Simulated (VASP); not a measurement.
Wanted: the native input for a VASP 6.6.1 run.

```
Task                   : single point
Functional             : LDA
Potentials or basis    : VASP PAW LDA potentials, release 64 (Al, O)
Cutoff                 : 600 eV
k mesh                 : 12 × 12 × 4
Occupations            : gaussian, width 0.01 eV
Spin                   : no spin polarisation
Dipole correction      : no
Further INCAR settings : ALGO = Normal; EDIFF = 1e-06; NBANDS = 20
```

The structure of Al2O3 lies in POSCAR:

```
Al2O3
1.0
    3.0174830000      0.0000000000      0.0000000000
   -1.5087415000      2.6132169335      0.0000000000
    0.0000000000      0.0000000000      7.5746360000
Al O
2 3
Direct
    0.0000000000      0.0000000000      0.2779510000
    0.0000000000      0.0000000000      0.7220490000
    0.3333333333      0.6666666667      0.1994540000
    0.6666666667      0.3333333333      0.8005460000
    0.0000000000      0.0000000000      0.5000000000
```

One way to write it, as run:

INCAR

```
ALGO = Normal
EDIFF = 1E-6
ENCUT = 600
GGA = CA
GGA_COMPAT = False
ISIF = 2
ISMEAR = 0
LASPH = True
LCHARG = True
LELF = True
LREAL = False
LVHAR = True
LWAVE = False
NBANDS = 20
NELM = 120
PREC = Accurate
SIGMA = 0.01
```

KPOINTS

```
k-points
0
Gamma
  12 12 4
```

Potentials or basis: VASP PAW LDA potentials, release 64 (Al, O).

Launch:

```sh
$ cat potpaw_LDA.64/Al/POTCAR potpaw_LDA.64/O/POTCAR > POTCAR
$ mpirun -np 1 vasp_std > vasp.out
```

It gave:

```yaml
Pressure: -7.8 GPa
Largest_force: 0.431 eV/Å
Band_gap_on_the_k_mesh: 2.19 eV
```

Caveat: the cell stands under tension.

Run time: 92 s on 1 thread of Intel Xeon 8481C, on a shared host, peak memory 0.2 GiB.
